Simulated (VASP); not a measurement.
# TiSi2 (Cmcm) in VASP: single point with r2SCAN

Aim: the single point of TiSi2 with r2SCAN.

Everything below comes from runs of VASP 6.6.1. Logs are shortened: lines on timing, memory, paths and dates and some standing lists are left out, and cuts for length are marked.

### 1 The cell of the first run

It takes space group Cmcm (No. 63, orthorhombic). Conventional cell: a = 3.530 Å, b = 13.521 Å, c = 3.566 Å, α = 90.00°, β = 90.00°, γ = 90.00°. Within 3.6 Å of Ti (site symmetry m2m) lie 10 Si at 2.58 to 2.81 Å and 6 Ti at 3.31 to 3.57 Å. Within 3.2 Å of Si (site symmetry m2m) lie 6 Si at 2.38 to 3.15 Å and 6 Ti at 2.58 to 2.81 Å. Within 3.3 Å of Si (site symmetry m2m) lie 8 Si at 2.51 to 3.15 Å and 4 Ti at 2.66 Å.

### 2 Single point, r2SCAN

File POSCAR:

```
TiSi2
1.0
    1.7648783266     -6.7602688724      0.0000000000
    1.7648783266      6.7602688724      0.0000000000
    0.0000000000      0.0000000000      3.5663750729
Ti Si
2 4
Direct
    0.8967703197      0.1032296803      0.7500000000
    0.1032296803      0.8967703197      0.2500000000
    0.5582836185      0.4417163815      0.7500000000
    0.4417163815      0.5582836185      0.2500000000
    0.2496388039      0.7503611961      0.7500000000
    0.7503611961      0.2496388039      0.2500000000
```

File INCAR.step1:

```
PREC = Accurate
ENCUT = 520
ISMEAR = -1
SIGMA = 0.15
LREAL = False
LASPH = True
NELM = 60
NBANDS = 29
GGA = PE
ALGO = Normal
EDIFF = 1E-4
LWAVE = True
LCHARG = False
```

File INCAR.step2:

```
PREC = Accurate
ENCUT = 520
EDIFF = 1E-6
ISMEAR = -1
SIGMA = 0.15
LREAL = False
LASPH = True
NELM = 60
ALGO = Normal
ISIF = 2
LWAVE = False
LCHARG = True
METAGGA = R2SCAN
LMIXTAU = True
LELF = True
LVHAR = True
NBANDS = 29
ISTART = 1
```

File KPOINTS:

```
regular mesh
0
Gamma
  10 10 10
```

Potentials or basis: VASP PAW PBE potentials, release 64 (Ti_sv, Si).

Started as:

```
> cat potpaw_PBE.64/Ti_sv/POTCAR potpaw_PBE.64/Si/POTCAR > POTCAR
> cp INCAR.step1 INCAR
> mpirun -np 1 vasp_std > vasp.out
> cp INCAR.step2 INCAR
> mpirun -np 1 vasp_std > vasp.out
```

OUTCAR:

```text
PREC = Accurate
   ENCUT = 520
   EDIFF = 1E-6
   ISMEAR = -1
   LREAL = False
   LASPH = True
   NELM = 60
   ISIF = 2
   METAGGA = R2SCAN
   ISTART = 1

 ion  position               nearest neighbor table
   1  0.897  0.103  0.750-   4 2.58   4 2.58   4 2.58   4 2.58   5 2.66   5 2.66   6 2.66   6 2.66
                             3 2.81   3 2.81
   2  0.103  0.897  0.250-   3 2.58   3 2.58   3 2.58   3 2.58   6 2.66   6 2.66   5 2.66   5 2.66
                             4 2.81   4 2.81
   3  0.558  0.442  0.750-   4 2.38   4 2.38   2 2.58   2 2.58   2 2.58   2 2.58   1 2.81   1 2.81
                             5 3.13   5 3.13
   4  0.442  0.558  0.250-   3 2.38   3 2.38   1 2.58   1 2.58   1 2.58   1 2.58   2 2.81   2 2.81
                             6 3.13   6 3.13
   5  0.250  0.750  0.750-   6 2.51   6 2.51   6 2.51   6 2.51   1 2.66   1 2.66   2 2.66   2 2.66
                             3 3.13   3 3.13
   6  0.750  0.250  0.250-   5 2.51   5 2.51   5 2.51   5 2.51   2 2.66   2 2.66   1 2.66   1 2.66
                             4 3.13   4 3.13

  LATTYP: Found a base centered orthorhombic cell.
 ALAT       =     3.5297566532
 B/A-ratio  =     3.8304447227
 C/A-ratio  =     1.0103742052

  Lattice vectors:

 A1 = (   1.7648783266,  -6.7602688724,   0.0000000000)
 A2 = (   1.7648783266,   6.7602688724,   0.0000000000)
 A3 = (   0.0000000000,   0.0000000000,   3.5663750729)

Analysis of symmetry for initial positions (statically):
=====================================================================
 Subroutine PRICEL returns:
 Original cell was already a primitive cell.

 Routine SETGRP: Setting up the symmetry group for a
 base centered orthorhombic supercell.

 Subroutine GETGRP returns: Found  8 space group operations
 (whereof  4 operations were pure point group operations)
 out of a pool of  8 trial point group operations.

The static configuration has the point symmetry C_2h.
 The point group associated with its full space group is D_2h.

Analysis of symmetry for dynamics (positions and initial velocities):
=====================================================================
 Subroutine PRICEL returns:
 Original cell was already a primitive cell.

 Routine SETGRP: Setting up the symmetry group for a
 base centered orthorhombic supercell.

 Subroutine GETGRP returns: Found  8 space group operations
 (whereof  4 operations were pure point group operations)
 out of a pool of  8 trial point group operations.

The dynamic configuration has the point symmetry C_2h.
 The point group associated with its full space group is D_2h.

 Subroutine INISYM returns: Found  8 space group operations
 (whereof  4 operations are pure point group operations),
 and found     1 'primitive' translations

[... 112 lines left out ...]
   PSTRESS=    0.0 pullay stress
   NELECT =      40.0000    total number of electrons
   NUPDOWN=      -1.0000    fix difference up-down
   EMIN   =  10.00;   EMAX   =-10.00  energy-range for DOS
   EFERMI =   0.00;   METHOD = LEGACY
   ISMEAR =    -1;   SIGMA  =   0.15  broadening in eV -4-tet -1-fermi 0-gaus
   EFERMI_NEDOS =   21; number of points for ismear=-14 and -15
   IALGO  =     38    algorithm
   IMIX   =      4    mixing-type and parameters
     AMIX     =   0.40;   BMIX     =  1.00
     AMIX_MAG =   1.60;   BMIX_MAG =  1.00
  volume/ion in A,a.u.               =      14.18        95.72
  Fermi-wavevector in a.u.,A,eV,Ry     =   1.272867  2.405369 22.044017  1.620190
  Thomas-Fermi vector in A             =   2.405722
   LORBIT       =      0    0 simple, 1 ext, 2 COOP (PROOUT), +10 PAW based schemes
   METAGGA = R2SCAN    functional components
   LHFCALC =     F    Hartree Fock is set to
   AEXX    =    0.0000 exact exchange contribution
   IVDW    =     0    specifies the selected vdW correction
   LEPSILON=     F    determine dielectric tensor
   LRPA    =     F    only Hartree local field effects (RPA)
 non-spin polarized calculation
  energy-cutoff  :      520.00
  volume of cell :       85.10
 maximum number of plane-waves:      2319
 NGX is ok and might be reduce to    54

 number of electron      40.0000005 magnetization

 Free energy of the ion-electron system (eV)
  ---------------------------------------------------
  ext. energy  EPLUGINS =         0.00000000
  ---------------------------------------------------
  free energy    TOTEN  =       -64.32625686 eV

  energy without entropy =      -64.20740673  energy(sigma->0) =      -64.26683179

 E-fermi :  10.5990     XC(G=0): -12.4344

 val. band max:       10.5915256733   @ k =  -0.3000   0.3000   0.3000
 cond. band min:      10.5992176777   @ k =   0.5000   0.2000   0.0000
 fundamental gap:      0.0076920043
 Fermi energy:        10.5990343482

 k-point     1 :       0.0000    0.0000    0.0000
  band No.  band energies     occupation
      1     -48.6021      2.00000
      2     -48.5924      2.00000
      3     -23.9203      2.00000
      4     -23.8740      2.00000
      5     -23.8647      2.00000
      6     -23.8601      2.00000
[... 757 lines left out ...]
     28      14.1097      0.00000
     29      14.1967      0.00000

 [... further k-points ...]

------------------------ aborting loop because EDIFF is reached ----------------------------------------

  FORCE on cell =-STRESS in cart. coord.  units (eV):
  Direction    XX          YY          ZZ          XY          YZ          ZX
  --------------------------------------------------------------------------------------
  -------------------------------------------------------------------------------------
  Total        0.0965236      0.1440106      0.0552087      0.0000000      0.0000000      0.0000000
  in kB        1.8172235      2.7112488      1.0393993      0.0000000      0.0000000      0.0000000
  external PRESSURE =       1.8559572 kB  Pullay stress =       0.0000000 kB

 VOLUME and BASIS-vectors are now :
 -----------------------------------------------------------------------------
  energy-cutoff  :      520.00
  volume of cell :       85.10
      direct lattice vectors                 reciprocal lattice vectors
     1.764878327 -6.760268872  0.000000000     0.283305649 -0.073961555  0.000000000
     1.764878327  6.760268872  0.000000000     0.283305649  0.073961555  0.000000000
     0.000000000  0.000000000  3.566375073     0.000000000  0.000000000  0.280396756

 POSITION                                       TOTAL-FORCE (eV/Angst)
 -----------------------------------------------------------------------------------
      1.76488     -5.36455      2.67478         0.000000      0.001726     -0.000000
      1.76488      5.36455      0.89159         0.000000     -0.001726     -0.000000
      1.76488     -0.78803      2.67478         0.000000      0.013705      0.000000
      1.76488      0.78803      0.89159         0.000000     -0.013705      0.000000
      1.76488      3.38502      2.67478         0.000000     -0.002222      0.000000
      1.76488     -3.38502      0.89159         0.000000      0.002222      0.000000
 -----------------------------------------------------------------------------------
    total drift:                                0.000000     -0.000000     -0.000000

  FREE ENERGIE OF THE ION-ELECTRON SYSTEM (eV)
  ---------------------------------------------------
  free  energy   TOTEN  =       -64.3262568559 eV

  energy  without entropy=      -64.2074067314  energy(sigma->0) =      -64.26683179
```

OUTCAR.step1:

```text
PREC = Accurate
   ENCUT = 520
   ISMEAR = -1
   LREAL = False
   LASPH = True
   NELM = 60
[... 1013 lines left out ...]
      1.76488      0.78803      0.89159         0.000000      0.162394     -0.000000
      1.76488      3.38502      2.67478         0.000000      0.008274     -0.000000
      1.76488     -3.38502      0.89159         0.000000     -0.008274     -0.000000
 -----------------------------------------------------------------------------------
    total drift:                                0.000000     -0.000000     -0.000000

  FREE ENERGIE OF THE ION-ELECTRON SYSTEM (eV)
  ---------------------------------------------------
  free  energy   TOTEN  =       -40.8032018590 eV

  energy  without entropy=      -40.6714965119  energy(sigma->0) =      -40.73734919
```

Wall time 78 min (1 thread of Intel Xeon 8259CL, shared host); peak memory 0.55 GiB.

Results:

```
Free energy            : -64.3263 eV
Pressure               : 0.2 GPa
Largest force          : 0.014 eV/Å
Band gap on the k mesh : zero (bands 20 and 21 overlap by 1.04 eV)
```

Forces on the atoms (eV/Å):
```
Ti   0.000  0.002  0.000
Ti   0.000 -0.002  0.000
Si   0.000  0.014  0.000
Si   0.000 -0.014  0.000
Si   0.000 -0.002  0.000
Si   0.000  0.002  0.000
```

Stress tensor (GPa, compression positive):
```
0.18 0.00 0.00
0.00 0.27 0.00
0.00 0.00 0.10
```

Caveat: the PAW data sets were made with another functional, which shifts forces and pressure a little.
